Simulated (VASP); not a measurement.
# Cr (I4/mmm) in VASP: notebook, part 2 of 2

VASP 6.6.1.

### 3 Single point, PBEsol (biaxial strain in the a-b plane: -6.0 %, then relaxed in part)

The input, INCAR:

```
PREC = Accurate
ENCUT = 520
EDIFF = 1E-7
ISMEAR = 0
SIGMA = 0.1
LREAL = False
LASPH = True
NELM = 60
ALGO = Normal
ISIF = 2
LWAVE = False
LCHARG = True
GGA = PS
LELF = True
LVHAR = True
NBANDS = 19
```

The input, KPOINTS:

```
regular mesh
0
Gamma
  14 14 14
```

The input, POSCAR:

```
Cr
1.0
    2.6454314030      0.0000000000      0.0000000000
    0.0000000000      2.6454314030      0.0000000000
    0.0000000000      0.0000000000      2.9448200783
Cr
2
Direct
    0.0000000000      0.0000000000      0.0000000000
    0.5000000000      0.5000000000      0.5000000000
```

Potentials or basis: VASP PAW PBE potentials, release 64 (Cr_pv).

Command:

```sh
$ cat potpaw_PBE.64/Cr_pv/POTCAR > POTCAR
$ mpirun -np 1 vasp_std > vasp.out
```

OUTCAR:

```text
PREC = Accurate
   ENCUT = 520
   EDIFF = 1E-7
   ISMEAR = 0
   LREAL = False
   LASPH = True
   NELM = 60
   ISIF = 2
   GGA = PS

 ion  position               nearest neighbor table
   1  0.000  0.000  0.000-   2 2.38   2 2.38   2 2.38   2 2.38   2 2.38   2 2.38   2 2.38   2 2.38

   2  0.500  0.500  0.500-   1 2.38   1 2.38   1 2.38   1 2.38   1 2.38   1 2.38   1 2.38   1 2.38

  LATTYP: Found a simple tetragonal cell.
 ALAT       =     2.6454314030
 C/A-ratio  =     1.1131719669

  Lattice vectors:

 A1 = (   2.6454314030,   0.0000000000,   0.0000000000)
 A2 = (   0.0000000000,   2.6454314030,   0.0000000000)
 A3 = (   0.0000000000,   0.0000000000,   2.9448200783)

Analysis of symmetry for initial positions (statically):
=====================================================================
 Subroutine PRICEL returns following result:

  LATTYP: Found a body centered tetragonal cell.
 ALAT       =     2.6454314030
 C/A-ratio  =     1.1131719669

  Lattice vectors:

 A1 = (  -1.3227157015,  -1.3227157015,  -1.4724100391)
 A2 = (   1.3227157015,   1.3227157015,  -1.4724100391)
 A3 = (   1.3227157015,  -1.3227157015,   1.4724100391)

   2 primitive cells build up your supercell.

 Routine SETGRP: Setting up the symmetry group for a
 simple tetragonal supercell.

 Subroutine GETGRP returns: Found 16 space group operations
 (whereof 16 operations were pure point group operations)
 out of a pool of 16 trial point group operations.

The static configuration has the point symmetry D_4h.

Analysis of symmetry for dynamics (positions and initial velocities):
=====================================================================
 Subroutine PRICEL returns following result:

  LATTYP: Found a body centered tetragonal cell.
 ALAT       =     2.6454314030
 C/A-ratio  =     1.1131719669

  Lattice vectors:

[... 119 lines left out ...]
   POTIM  = 0.5000    time-step for ionic-motion
   TEBEG  =    0.0;   TEEND  =   0.0 temperature during run
   PSTRESS=    0.0 pullay stress
   NELECT =      24.0000    total number of electrons
   NUPDOWN=      -1.0000    fix difference up-down
   EMIN   =  10.00;   EMAX   =-10.00  energy-range for DOS
   EFERMI =   0.00;   METHOD = LEGACY
   ISMEAR =     0;   SIGMA  =   0.10  broadening in eV -4-tet -1-fermi 0-gaus
   EFERMI_NEDOS =   21; number of points for ismear=-14 and -15
   IALGO  =     38    algorithm
   IMIX   =      4    mixing-type and parameters
     AMIX     =   0.40;   BMIX     =  1.00
     AMIX_MAG =   1.60;   BMIX_MAG =  1.00
  volume/ion in A,a.u.               =      10.30        69.54
  Fermi-wavevector in a.u.,A,eV,Ry     =   1.722376  3.254819 40.362763  2.966579
  Thomas-Fermi vector in A             =   2.798452
   LORBIT       =      0    0 simple, 1 ext, 2 COOP (PROOUT), +10 PAW based schemes
   GGA     = PS    functional components
   LHFCALC =     F    Hartree Fock is set to
   AEXX    =    0.0000 exact exchange contribution
   IVDW    =     0    specifies the selected vdW correction
   LEPSILON=     F    determine dielectric tensor
   LRPA    =     F    only Hartree local field effects (RPA)
 non-spin polarized calculation
 Gauss-broadening in eV      SIGMA  =   0.10
  energy-cutoff  :      520.00
  volume of cell :       20.61
 maximum number of plane-waves:       572
 NGX is ok and might be reduce to    20
   NGX =  9   NGY =  9   NGZ = 11

 number of electron      24.0000029 magnetization

 Free energy of the ion-electron system (eV)
  ---------------------------------------------------
  ext. energy  EPLUGINS =         0.00000000
  ---------------------------------------------------
  free energy    TOTEN  =       -20.16029448 eV

  energy without entropy =      -20.15214536  energy(sigma->0) =      -20.15621992

 E-fermi :  12.5762     XC(G=0): -14.5143

 val. band max:       12.5761081593   @ k =   0.4286   0.0714   0.0714
 cond. band min:      12.5794131859   @ k =   0.2857   0.0714   0.0714
 fundamental gap:      0.0033050266
 Fermi energy:        12.5761884969

 k-point     1 :       0.0000    0.0000    0.0000
  band No.  band energies     occupation
      1     -30.9144      2.00000
      2     -30.6093      2.00000
      3     -30.6093      2.00000
      4     -29.8514      2.00000
      5     -29.8271      2.00000
      6     -29.8271      2.00000
[... 505 lines left out ...]
      6     -29.9294      2.00000
[... 11 lines left out ...]
     18      19.1285      0.00000
     19      19.7473      0.00000

 [... further k-points ...]
[... 5 lines left out ...]
  --------------------------------------------------------------------------------------
  -------------------------------------------------------------------------------------
  Total        5.3259157      5.3259157     -0.0475791      0.0000000      0.0000000     -0.0000000
  in kB      414.0502892    414.0502892     -3.6989181      0.0000000      0.0000000     -0.0000000
  external PRESSURE =     274.8005535 kB  Pullay stress =       0.0000000 kB

 VOLUME and BASIS-vectors are now :
 -----------------------------------------------------------------------------
  energy-cutoff  :      520.00
  volume of cell :       20.61
      direct lattice vectors                 reciprocal lattice vectors
     2.645431403  0.000000000  0.000000000     0.378010180  0.000000000  0.000000000
     0.000000000  2.645431403  0.000000000     0.000000000  0.378010180  0.000000000
     0.000000000  0.000000000  2.944820078     0.000000000  0.000000000  0.339579320

 POSITION                                       TOTAL-FORCE (eV/Angst)
 -----------------------------------------------------------------------------------
      0.00000      0.00000      0.00000        -0.000000     -0.000000      0.000000
      1.32272      1.32272      1.47241         0.000000      0.000000      0.000000
 -----------------------------------------------------------------------------------
    total drift:                               -0.000000      0.000000      0.000000

  FREE ENERGIE OF THE ION-ELECTRON SYSTEM (eV)
  ---------------------------------------------------
  free  energy   TOTEN  =       -20.1602944831 eV

  energy  without entropy=      -20.1521453560  energy(sigma->0) =      -20.15621992
```

OSZICAR:

```text
N       E                     dE             d eps       ncg     rms          rms(c)
DAV:   1     0.236137154364E+03    0.23614E+03   -0.13783E+04 10944   0.159E+03
DAV:   2    -0.154289389043E+02   -0.25157E+03   -0.24582E+03 11083   0.442E+02
DAV:   3    -0.233602889689E+02   -0.79314E+01   -0.78379E+01 11722   0.937E+01
DAV:   4    -0.234755906997E+02   -0.11530E+00   -0.11502E+00 14571   0.103E+01
DAV:   5    -0.234775245663E+02   -0.19339E-02   -0.19327E-02 11882   0.129E+00    0.224E+01
DAV:   6    -0.202289195394E+02    0.32486E+01   -0.13308E+01 11187   0.431E+01    0.225E+00
DAV:   7    -0.201853607911E+02    0.43559E-01   -0.16556E-01 11899   0.386E+00    0.131E+00
DAV:   8    -0.201603842694E+02    0.24977E-01   -0.13857E-02 14338   0.152E+00    0.175E-01
DAV:   9    -0.201603017918E+02    0.82478E-04   -0.89732E-04 12719   0.262E-01    0.579E-02
DAV:  10    -0.201602968644E+02    0.49274E-05   -0.38426E-05 13959   0.505E-02    0.131E-02
DAV:  11    -0.201602944039E+02    0.24604E-05   -0.93074E-06 11625   0.351E-02    0.373E-03
DAV:  12    -0.201602942909E+02    0.11301E-06   -0.45436E-07 12524   0.827E-03    0.392E-04
DAV:  13    -0.201602943929E+02   -0.10197E-06   -0.92555E-09  6627   0.117E-03    0.340E-04
DAV:  14    -0.201602944831E+02   -0.90205E-07   -0.25585E-09  6681   0.576E-04
   1 F= -.20160294E+02 E0= -.20156220E+02  d E =-.814913E-02
```

It took 34 s on 1 thread of Intel Xeon 6975P-C (Granite Rapids), shared host; peak memory 0.2 GiB.

What came out:

| Quantity | Value |
| --- | --- |
| Free energy | -20.1603 eV |
| Pressure | 27.5 GPa |
| Band gap on the k mesh | zero (band 12 reaches 14.54 eV, above the bottom of band 13 at 12.00 eV) |

Stress tensor (GPa, compression positive):
```
41.41  0.00  0.00
 0.00 41.41  0.00
 0.00  0.00 -0.37
```

Levels at points of the mesh, in eV from the Fermi level:
```tsv
k point	band 10	band 11	band 12	band 13	band 14	band 15
(0.00, 0.00, 0.00)	-1.32	-1.32	-0.39	0.65	1.65	2.73
(0.50, 0.00, 0.00)	-2.16	-1.08	-1.08	-0.30	-0.30	0.71
(0.50, 0.50, 0.00)	-3.63	1.97	1.97	2.08	2.08	2.19
(0.00, 0.00, 0.50)	-2.47	-0.11	-0.11	-0.11	-0.11	1.07
(0.50, 0.00, 0.50)	-2.46	0.55	0.55	1.12	1.12	1.90
(0.50, 0.50, 0.50)	-2.47	-2.47	-2.47	1.44	1.44	2.11
```

Caveat: the cell differs from its parent crystal (biaxial strain in the a-b plane: -6.0 %, then relaxed in part); the PAW data sets were made with another functional, which shifts forces and pressure a little; the run has no spin polarisation.
